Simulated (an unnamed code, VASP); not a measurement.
**Two plane-wave programs on MgSe**

INCAR

```
SYSTEM = MgSe
PREC = Accurate
ENCUT = 600
EDIFF = 1E-6
ISMEAR = 0
SIGMA = 0.1
LREAL = .False.
LASPH = .True.
NELM = 120
ALGO = Normal
ISIF = 2
LWAVE = .False.
LCHARG = .False.
GGA = PE
NBANDS = 11
GGA_COMPAT = .False.
```

File KPOINTS:

```
regular mesh
0
Gamma
  6 6 6
  0 0 0
```

The input POSCAR:

```
MgSe
1.0
    0.0000000000      2.7554777006      2.7554777006
    2.7554777006      0.0000000000      2.7554777006
    2.7554777006      2.7554777006      0.0000000000
Mg Se
1 1
Direct
    0.5000000000      0.5000000000      0.5000000000
    0.0000000000      0.0000000000      0.0000000000
```

Input for the unnamed code:

```yaml
crystal:
  lattice:
    - [0.0, 2.7554777006, 2.7554777006]
    - [2.7554777006, 0.0, 2.7554777006]
    - [2.7554777006, 2.7554777006, 0.0]
  atoms:
    - { symbol: Mg, position: [0.5, 0.5, 0.5] }
    - { symbol: Se, position: [0.0, 0.0, 0.0] }
basis:
  ecutwfc: 420
kpoints:
  mp_grid: { grid: [6, 6, 6] }
hamiltonian:
  xc: pbe
scf:
  occupations: { method: gaussian, width: 0.1 }
  lower_state_search: "off"
output:
  forces: true
  stress: true
  eigenvalues: true
```

Change from the starting cell: species swapped into the GeAs type (I4mm, No. 107).

Alike in both runs: task single point; functional PBE; k mesh 6 × 6 × 6; occupations gaussian, width 0.1 eV; no spin polarisation.

```csv
,VASP,unnamed code
version,VASP 6.6.1,unnamed code
potentials or method,"VASP PAW PBE potentials, release 64 (Mg, Se), cutoff 600 eV","scalar-relativistic, plane waves, PAW"
valence electrons in the cell,8,26
```

```csv
,VASP,unnamed code,unnamed code less VASP
gap on the k mesh at the Fermi level (eV),1.74,1.77,+0.023
least direct gap on the mesh (eV),2.38,2.39,+0.011
pressure (GPa),-0.2,-0.1,+0.12
```

With one functional, cell and mesh, what is left measures potentials, basis and numerics. VASP's potentials hold 8 valence electrons a cell and the unnamed code's 26, so a difference there can come from the potentials and not from the codes.

Run times:

- unnamed code: 1.2 s of wall time on 1 thread of an Intel Xeon at 2.3 GHz, started by `dft run input.yaml --threads 1 --pin off --max-ram 2304MiB --backend cpu --events-out ev --progress --plain --runs-dir out`.

Each run was timed once on a host shared with other jobs, which can slow it. A time includes anything else that the run computed. The unnamed code was a development build. These times show the scale of the cost.
